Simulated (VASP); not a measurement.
# Fe (P6_3/mmc) in VASP: a series of runs

Fe is run at these levels: PBE; tasks: single point.

Everything below comes from runs of VASP 6.6.1. Logs are shortened: lines on timing, memory, paths and dates and some standing lists are left out, and cuts for length are marked.

## (1) The cell of the first run

It takes space group P6_3/mmc (No. 194, hexagonal). The conventional cell has a = 2.518 Å, b = 2.518 Å, c = 4.375 Å, α = 90.00°, β = 90.00°, γ = 120.00°. Fe (site symmetry -6m2) has 12 Fe at 2.52 to 2.63 Å within 3.3 Å.

## (2) Single point, PBE, collinear spin, ferromagnetic start

Input file INCAR:

```
SYSTEM = Fe
  PREC = Accurate
  ENCUT = 520
  EDIFF = 1E-6
  ISMEAR = -1
  SIGMA = 0.1
  LREAL = .False.
  LASPH = .True.
  NELM = 150
  ALGO = Normal
  ISIF = 2
  LWAVE = .False.
  LCHARG = .True.
  ISPIN = 2
  MAGMOM = 2.579 2.579
  LORBIT = 11
  LMAXMIX = 4
  GGA = PE
  LELF = .True.
  LVHAR = .True.
  NBANDS = 19
```

Input file KPOINTS:

```
Automatic mesh
0
Gamma
  7 7 4
  0 0 0
```

Input file POSCAR:

```
Fe
1.0
    2.5176572871      0.0000000000      0.0000000000
   -1.2588286436      2.1803551687      0.0000000000
    0.0000000000      0.0000000000      4.3745395390
Fe
2
Direct
    0.3333333333      0.6666666667      0.2500000000
    0.6666666667      0.3333333333      0.7500000000
```

Potentials or basis: VASP PAW PBE potentials, release 64 (Fe).

Run with:

```bash
cat potpaw_PBE.64/Fe/POTCAR > POTCAR
mpirun -np 1 vasp_std > vasp.out
```

OUTCAR:

```text
SYSTEM = Fe
   PREC = Accurate
   ENCUT = 520
   EDIFF = 1E-6
   ISMEAR = -1
   LREAL = .False.
   LASPH = .True.
   NELM = 150
   ISIF = 2
   ISPIN = 2
   LORBIT = 11
   GGA = PE

 ion  position               nearest neighbor table
   1  0.333  0.667  0.250-   2 2.63   2 2.63   2 2.63   2 2.63   2 2.63   2 2.63
   2  0.667  0.333  0.750-   1 2.63   1 2.63   1 2.63   1 2.63   1 2.63   1 2.63

  LATTYP: Found a hexagonal cell.
 ALAT       =     2.5176572871
 C/A-ratio  =     1.7375436925

  Lattice vectors:

 A1 = (   2.5176572871,   0.0000000000,   0.0000000000)
 A2 = (  -1.2588286436,   2.1803551687,   0.0000000000)
 A3 = (   0.0000000000,   0.0000000000,   4.3745395390)

Analysis of symmetry for initial positions (statically):
=====================================================================
 Subroutine PRICEL returns:
 Original cell was already a primitive cell.

 Routine SETGRP: Setting up the symmetry group for a
 hexagonal supercell.

 Subroutine GETGRP returns: Found 24 space group operations
 (whereof 12 operations were pure point group operations)
 out of a pool of 24 trial point group operations.

The static configuration has the point symmetry D_3d.
 The point group associated with its full space group is D_6h.

Analysis of symmetry for dynamics (positions and initial velocities):
=====================================================================
 Subroutine PRICEL returns:
 Original cell was already a primitive cell.

 Routine SETGRP: Setting up the symmetry group for a
 hexagonal supercell.

 Subroutine GETGRP returns: Found 24 space group operations
 (whereof 12 operations were pure point group operations)
 out of a pool of 24 trial point group operations.

The dynamic configuration has the point symmetry D_3d.
 The point group associated with its full space group is D_6h.

Analysis of structural, dynamic, and magnetic symmetry:
=====================================================================
 Subroutine PRICEL returns:
 Original cell was already a primitive cell.

 Routine SETGRP: Setting up the symmetry group for a
 hexagonal supercell.

 Subroutine GETGRP returns: Found 24 space group operations
 (whereof 12 operations were pure point group operations)
 out of a pool of 24 trial point group operations.

The overall configuration has the point symmetry D_3d.
[... 118 lines left out ...]
     AMIX     =   0.40;   BMIX     =  1.00
     AMIX_MAG =   1.60;   BMIX_MAG =  1.00
  volume/ion in A,a.u.               =      12.01        81.03
  Fermi-wavevector in a.u.,A,eV,Ry     =   1.429868  2.702060 27.817436  2.044524
  Thomas-Fermi vector in A             =   2.549775
   LORBIT       =     11    0 simple, 1 ext, 2 COOP (PROOUT), +10 PAW based schemes
   GGA     = PE    functional components
   LHFCALC =     F    Hartree Fock is set to
   AEXX    =    0.0000 exact exchange contribution
   IVDW    =     0    specifies the selected vdW correction
   LEPSILON=     F    determine dielectric tensor
   LRPA    =     F    only Hartree local field effects (RPA)
 spin polarized calculation
  energy-cutoff  :      520.00
  volume of cell :       24.01
 maximum number of plane-waves:       665
 NGX is ok and might be reduce to    20
   NGX =  9   NGY =  9   NGZ = 17

 number of electron      15.9999999 magnetization       4.9448067

 Free energy of the ion-electron system (eV)
  ---------------------------------------------------
  ext. energy  EPLUGINS =         0.00000000
  ---------------------------------------------------
  free energy    TOTEN  =       -16.13514411 eV

  energy without entropy =      -16.05224567  energy(sigma->0) =      -16.09369489

 E-fermi :   5.4877     XC(G=0): -12.7867

 val. band max:        5.4679886072   @ k =   0.0000   0.0000   0.2500
 cond. band min:       5.4967406539   @ k =   0.0000   0.0000   0.0000
 fundamental gap:      0.0287520467
 Fermi energy:         5.4876601808

 spin component 1

 k-point     1 :       0.0000    0.0000    0.0000
  band No.  band energies     occupation
      1      -2.8799      1.00000
      2       0.6428      1.00000
      3       2.9131      1.00000
      4       3.1887      1.00000
      5       3.1887      1.00000
      6       3.4242      1.00000
[... 504 lines left out ...]
      5       2.8130      1.00000
      6       2.8130      1.00000
[... 11 lines left out ...]
     18      24.3350      0.00000
     19      28.2607      0.00000
 Fermi energy:         5.4876601808

 spin component 2

 k-point     1 :       0.0000    0.0000    0.0000
  band No.  band energies     occupation
      1      -2.6269      1.00000
      2       1.8191      1.00000
      3       4.9103      0.99690
      4       4.9211      0.99655
      5       5.4967      0.47731
      6       5.4967      0.47731
[... 505 lines left out ...]
      6       4.5805      0.99989
[... 11 lines left out ...]
     18      24.8708      0.00000
     19      28.7651      0.00000

------------------------ aborting loop because EDIFF is reached ----------------------------------------

  FORCE on cell =-STRESS in cart. coord.  units (eV):
  Direction    XX          YY          ZZ          XY          YZ          ZX
  --------------------------------------------------------------------------------------
  -------------------------------------------------------------------------------------
  Total       -0.2840773     -0.2840773     -0.0447637      0.0000000      0.0000000     -0.0000000
  in kB      -18.9535678    -18.9535678     -2.9866245      0.0000000      0.0000000     -0.0000000
  external PRESSURE =     -13.6312533 kB  Pullay stress =       0.0000000 kB

 VOLUME and BASIS-vectors are now :
 -----------------------------------------------------------------------------
  energy-cutoff  :      520.00
  volume of cell :       24.01
      direct lattice vectors                 reciprocal lattice vectors
     2.517657287  0.000000000  0.000000000     0.397194648  0.229320437  0.000000000
    -1.258828644  2.180355169  0.000000000     0.000000000  0.458640874  0.000000000
     0.000000000  0.000000000  4.374539539     0.000000000  0.000000000  0.228595488

 POSITION                                       TOTAL-FORCE (eV/Angst)
 -----------------------------------------------------------------------------------
     -0.00000      1.45357      1.09363         0.000000     -0.000000      0.000000
      1.25883      0.72679      3.28090        -0.000000      0.000000      0.000000
 -----------------------------------------------------------------------------------
    total drift:                               -0.000000      0.000000     -0.000000

  FREE ENERGIE OF THE ION-ELECTRON SYSTEM (eV)
  ---------------------------------------------------
  free  energy   TOTEN  =       -16.1351441142 eV

  energy  without entropy=      -16.0522456700  energy(sigma->0) =      -16.09369489

 total charge

# of ion       s       p       d       tot
------------------------------------------
    1        0.474   0.488   6.211   7.172
    2        0.474   0.488   6.211   7.172
--------------------------------------------------
tot          0.947   0.975  12.421  14.344

 magnetization (x)

# of ion       s       p       d       tot
------------------------------------------
    1       -0.017  -0.039   2.520   2.464
    2       -0.017  -0.039   2.520   2.464
--------------------------------------------------
tot         -0.034  -0.078   5.040   4.927
```

OSZICAR:

```text
N       E                     dE             d eps       ncg     rms          rms(c)
DAV:   1     0.782949429417E+02    0.78295E+02   -0.69597E+03  1896   0.104E+03
DAV:   2    -0.147719446294E+02   -0.93067E+02   -0.83026E+02  1848   0.201E+02
DAV:   3    -0.182049508143E+02   -0.34330E+01   -0.32470E+01  2093   0.493E+01
DAV:   4    -0.182349196341E+02   -0.29969E-01   -0.29950E-01  2083   0.438E+00
DAV:   5    -0.182352323223E+02   -0.31269E-03   -0.31268E-03  2104   0.409E-01    0.157E+01
DAV:   6    -0.163496812522E+02    0.18856E+01   -0.91302E+00  1985   0.594E+01    0.911E+00
DAV:   7    -0.160676181234E+02    0.28206E+00   -0.10295E+00  2096   0.186E+01    0.393E+00
DAV:   8    -0.160818696656E+02   -0.14252E-01   -0.25878E-02  2531   0.133E+00    0.256E+00
DAV:   9    -0.161234742996E+02   -0.41605E-01   -0.23300E-02  2678   0.225E+00    0.188E+00
DAV:  10    -0.161302663736E+02   -0.67921E-02   -0.19422E-02  2438   0.199E+00    0.103E+00
DAV:  11    -0.161265736531E+02    0.36927E-02   -0.14494E-02  2537   0.187E+00    0.122E+00
DAV:  12    -0.161321481799E+02   -0.55745E-02   -0.14363E-03  2222   0.540E-01    0.672E-01
DAV:  13    -0.161337223213E+02   -0.15741E-02   -0.23862E-04  2264   0.202E-01    0.473E-01
DAV:  14    -0.161350731899E+02   -0.13509E-02   -0.53376E-04  2563   0.318E-01    0.102E-01
DAV:  15    -0.161351424613E+02   -0.69271E-04   -0.49386E-05  2676   0.738E-02    0.290E-02
DAV:  16    -0.161351454171E+02   -0.29558E-05   -0.38415E-06  1873   0.250E-02    0.410E-03
DAV:  17    -0.161351441688E+02    0.12483E-05   -0.38223E-07  1058   0.962E-03    0.471E-03
DAV:  18    -0.161351441142E+02    0.54565E-07   -0.67686E-08   948   0.259E-03
   1 F= -.16135144E+02 E0= -.16093695E+02  d E =-.828984E-01  mag=     4.9452
```

stdout:

```text
POSCAR found type information on POSCAR Fe
 POSCAR found :  1 types and       2 ions
 scaLAPACK will be used
 LDA part: xc-table for (Slater+PW92), standard interpolation
 POSCAR, INCAR and KPOINTS ok, starting setup
 FFT: planning ... GRIDC
 FFT: planning ... GRID_SOFT
 FFT: planning ... GRID
 WAVECAR not read
 entering main loop
```

It took 72 s on 1 thread of Intel Xeon 8259CL, shared host; peak memory 0.16 GiB.

Results:

| Quantity | Value |
| --- | --- |
| Free energy | -16.1351 eV |
| Pressure | -1.4 GPa |
| Net moment | 4.94 μB per cell |
| Site moments | Fe +2.46 μB |
| Valence electrons inside the program's atomic spheres | Fe 7.17 |

Levels at points of the mesh, in eV from the Fermi level:
Spin up:
```tsv
k point	band 6	band 7	band 8	band 9	band 10	band 11	band 12	band 13	band 14	band 15
(0.00, 0.00, 0.00)	-2.06	-2.06	-1.54	-1.54	-0.75	-0.71	-0.71	5.28	21.59	21.77
(0.00, 0.00, 0.50)	-2.31	-2.31	-2.31	-0.98	-0.98	-0.98	-0.98	12.54	12.54	22.22
```
Spin down:
```csv
k point,band 4,band 5,band 6,band 7,band 8,band 9
"(0.00, 0.00, 0.00)",-0.57,0.01,0.01,0.30,0.30,1.28
"(0.00, 0.00, 0.50)",-1.06,0.03,0.03,0.03,0.03,1.90
```

Caveat: the k points lie up to 0.41 Å⁻¹ apart.

## (3) Single point, PBE

This run uses another cell than the first one, of 10.21 Å³/atom, 0.851 times its volume.

Input file INCAR:

```
  PREC = Accurate
  ENCUT = 600
  EDIFF = 1E-6
  ISMEAR = -1
  SIGMA = 0.1
  LREAL = F
  LASPH = T
  NELM = 120
  ALGO = Normal
  ISIF = 2
  LWAVE = F
  LCHARG = F
  GGA = PE
  NBANDS = 15
  GGA_COMPAT = F
```

Input file KPOINTS:

```
regular mesh
0
Gamma
  8 8 4
```

Input file POSCAR:

```
Fe
1.0
    2.4615505174      0.0000000000      0.0000000000
   -1.2307752587      2.1317652808      0.0000000000
    0.0000000000      0.0000000000      3.8925757816
Fe
2
Direct
    0.3333333333      0.6666666667      0.2500000000
    0.6666666667      0.3333333333      0.7500000000
```

Potentials or basis: VASP PAW PBE potentials, release 64 (Fe).

Run with:

```bash
cat potpaw_PBE.64/Fe/POTCAR > POTCAR
mpirun -np 1 vasp_std > vasp.out
```

It took 12 s on 1 thread of Intel Xeon Platinum 8259CL at 2.50GHz (Skylake/Cascade Lake), shared host; peak memory 0.13 GiB.

Results (log left out):

- Free energy: -16.3576 eV
- Pressure: -0.9 GPa
- Band gap on the k mesh: zero (band 8 reaches 7.70 eV, above the bottom of band 9 at 5.98 eV)

Stress tensor (GPa, compression positive):
```
-1.04  0.00  0.00
 0.00 -1.04  0.00
 0.00  0.00 -0.57
```

Levels at points of the mesh, in eV from the Fermi level:
```
           k point  band 6  band 7  band 8  band 9  band 10  band 11
(0.00, 0.00, 0.00)   -1.17   -1.17   -0.84   -0.84     0.54     0.71
(0.50, 0.00, 0.00)   -1.51   -1.06    0.82    1.05     1.07     2.68
(0.00, 0.00, 0.50)   -1.75   -1.75   -1.75    0.32     0.32     0.32
(0.50, 0.00, 0.50)   -0.64    0.11    0.11    0.96     0.96     2.49
```

Caveat: the k points lie up to 0.40 Å⁻¹ apart; the run has no spin polarisation.

## (4) Single point, PBE, collinear spin, ferromagnetic start

Input file INCAR:

```
ALGO     = Normal         # electronic algorithm
EDIFF    = 1E-6           # SCF threshold, eV
ENCUT    = 520            # plane-wave cutoff, eV
GGA      = PE             # functional
ISIF     = 2              # what is computed and relaxed
ISMEAR   = -1             # smearing method
ISPIN    = 2              # spin polarisation
LASPH    = T              # aspherical terms in the spheres
LCHARG   = F              # write CHGCAR
LMAXMIX  = 4              # l up to which the mixer works
LORBIT   = 11             # projections on sites
LREAL    = F              # projectors in reciprocal space
LWAVE    = F              # write WAVECAR
MAGMOM   = 2.5 2.5        # initial moments
NBANDS   = 19             # bands
NELM     = 150            # most SCF steps
PREC     = Accurate       # precision mode
SIGMA    = 0.05           # smearing width, eV
```

Input file KPOINTS:

```
k-points
0
Gamma
  14 14 8
```

Input file POSCAR:

```
Fe
1.0
    2.5176572888      0.0000000000      0.0000000000
   -1.2588286444      2.1803551701      0.0000000000
    0.0000000000      0.0000000000      4.3745395415
Fe
2
Direct
    0.3333333333      0.6666666667      0.2500000000
    0.6666666667      0.3333333333      0.7500000000
```

Run with:

```bash
cat potpaw_PBE.64/Fe/POTCAR > POTCAR
mpirun -np 1 vasp_std > vasp.out
```

It took 69 s on 1 thread of Intel Xeon 6975P-C (Granite Rapids), shared host; peak memory 0.2 GiB.

The run converged. Its results:

* Free energy: -16.1050 eV
* Pressure: -0.2 GPa
* Net moment: 5.07 μB per cell
* Site moments: Fe +2.53 μB
* Valence electrons inside the program's atomic spheres: Fe 7.17

Stress tensor (GPa, compression positive):
```
-0.24  0.00  0.00
 0.00 -0.24  0.00
 0.00  0.00 -0.01
```

Levels at points of the mesh, in eV from the Fermi level:
Spin up:
| k point | band 7 | band 8 | band 9 | band 10 | band 11 | band 12 | band 13 | band 14 |
| --- | --- | --- | --- | --- | --- | --- | --- | --- |
| (0.00, 0.00, 0.00) | -2.09 | -1.56 | -1.56 | -0.76 | -0.72 | -0.72 | 5.26 | 21.58 |
| (0.50, 0.00, 0.00) | -2.01 | -0.62 | -0.27 | -0.17 | 1.58 | 3.52 | 8.76 | 9.38 |
| (0.00, 0.00, 0.50) | -2.34 | -2.34 | -1.00 | -1.00 | -1.00 | -1.00 | 12.52 | 12.52 |
| (0.50, 0.00, 0.50) | -0.77 | -0.77 | -0.21 | -0.21 | 1.64 | 1.64 | 7.16 | 7.16 |
Spin down:
```
           k point  band 2  band 3  band 4  band 5  band 6  band 7  band 8  band 9
(0.00, 0.00, 0.00)   -3.65   -0.59   -0.53    0.06    0.06    0.35    0.35    1.31
(0.50, 0.00, 0.00)   -2.77   -2.36   -1.02   -0.24    0.00    0.33    2.41    2.45
(0.00, 0.00, 0.50)   -6.13   -1.04   -1.04    0.08    0.08    0.08    0.08    1.94
(0.50, 0.00, 0.50)   -3.14   -1.63   -1.63    0.90    0.90    1.26    1.26    2.51
```

## (5) Single point, PBE, collinear spin, ferromagnetic start (volume scaled by 0.88)

Input file INCAR:

```
PREC     = Accurate       # precision mode
ENCUT    = 520            # plane-wave cutoff, eV
EDIFF    = 1E-6           # SCF threshold, eV
ISMEAR   = -1             # smearing method
SIGMA    = 0.05           # smearing width, eV
LREAL    = F              # projectors in reciprocal space
LASPH    = T              # aspherical terms in the spheres
NELM     = 150            # most SCF steps
ALGO     = Normal         # electronic algorithm
ISIF     = 2              # what is computed and relaxed
LWAVE    = F              # write WAVECAR
LCHARG   = F              # write CHGCAR
ISPIN    = 2              # spin polarisation
MAGMOM   = 2.579 2.579    # initial moments
LORBIT   = 11             # projections on sites
LMAXMIX  = 4              # l up to which the mixer works
GGA      = PE             # functional
NBANDS   = 19             # bands
```

Input file KPOINTS:

```
Automatic mesh
0
Gamma
  16 16 8
```

Input file POSCAR:

```
Fe
1.0
    2.4126306253      0.0000000000      0.0000000000
   -1.2063153127      2.0893994115      0.0000000000
    0.0000000000      0.0000000000      4.1920511250
Fe
2
Direct
    0.3333333333      0.6666666667      0.2500000000
    0.6666666667      0.3333333333      0.7500000000
```

Run with:

```bash
cat potpaw_PBE.64/Fe/POTCAR > POTCAR
mpirun -np 1 vasp_std > vasp.out
```

It took 71 s on 1 thread of Intel Xeon 6975P-C (Granite Rapids), shared host; peak memory 0.2 GiB.

Results (log left out):

| Item | Value |
| --- | --- |
| Free energy | -16.1318 eV |
| Pressure | -7.8 GPa |
| Band gap on the k mesh | zero (filled and empty bands overlap) |
| Net moment | 0.00 μB per cell |
| Valence electrons inside the program's atomic spheres | Fe 7.43 |

Stress tensor (GPa, compression positive):
```
  4.60   0.00   0.00
  0.00   4.60   0.00
  0.00   0.00 -32.74
```

Levels at points of the mesh, in eV from the Fermi level:
Spin up:
| k point | band 6 | band 7 | band 8 | band 9 | band 10 | band 11 |
| --- | --- | --- | --- | --- | --- | --- |
| (0.00, 0.00, 0.00) | -1.22 | -1.22 | -0.55 | -0.39 | -0.39 | 0.67 |
| (0.50, 0.00, 0.00) | -1.41 | -1.31 | 0.81 | 1.07 | 1.19 | 2.71 |
| (0.00, 0.00, 0.50) | -1.52 | -1.52 | -1.52 | 0.31 | 0.31 | 0.31 |
| (0.50, 0.00, 0.50) | -0.41 | 0.16 | 0.16 | 1.14 | 1.14 | 2.45 |
Spin down:
```
           k point  band 5  band 6  band 7  band 8  band 9  band 10  band 11  band 12
(0.00, 0.00, 0.00)   -1.52   -1.21   -1.21   -0.55   -0.39    -0.39     0.67     0.67
(0.50, 0.00, 0.00)   -1.59   -1.41   -1.31    0.81    1.07     1.19     2.71     4.87
(0.00, 0.00, 0.50)   -1.52   -1.52   -1.52   -1.52    0.31     0.31     0.31     0.31
(0.50, 0.00, 0.50)   -0.41   -0.41    0.16    0.16    1.14     1.14     2.45     2.45
```

Caveat: the cell differs from its parent crystal (volume scaled by 0.88); the starting moments collapsed, and a magnetic state may lie lower.

## (6) Summary

| spin | cell | k mesh | cutoff (eV) | smearing | gap on the mesh (eV) | pressure (GPa) | moment (μB) |
| --- | --- | --- | --- | --- | --- | --- | --- |
| collinear, ferromagnetic start | a = 2.518, b = 2.518, c = 4.375 Å, angles 90.0, 90.0, 120.0°, 2 atoms | 7 × 7 × 4 | 520 | fermi-dirac 0.1 eV | none | -1.4 | 4.94 |
| off | a = 2.462, b = 2.462, c = 3.893 Å, angles 90.0, 90.0, 120.0°, 2 atoms | 8 × 8 × 4 | 600 | fermi-dirac 0.1 eV | none | -0.9 | - |
| collinear, ferromagnetic start | a = 2.518, b = 2.518, c = 4.375 Å, angles 90.0, 90.0, 120.0°, 2 atoms | 14 × 14 × 8 | 520 | fermi-dirac 0.05 eV | none | -0.2 | 5.07 |

Alike in all rows: task single point; level PBE; potentials or basis VASP PAW PBE potentials, release 64 (Fe).

Caveats: some runs use coarse meshes.

Total energies depend on the potentials used, so only differences within one code and one set of settings carry meaning.
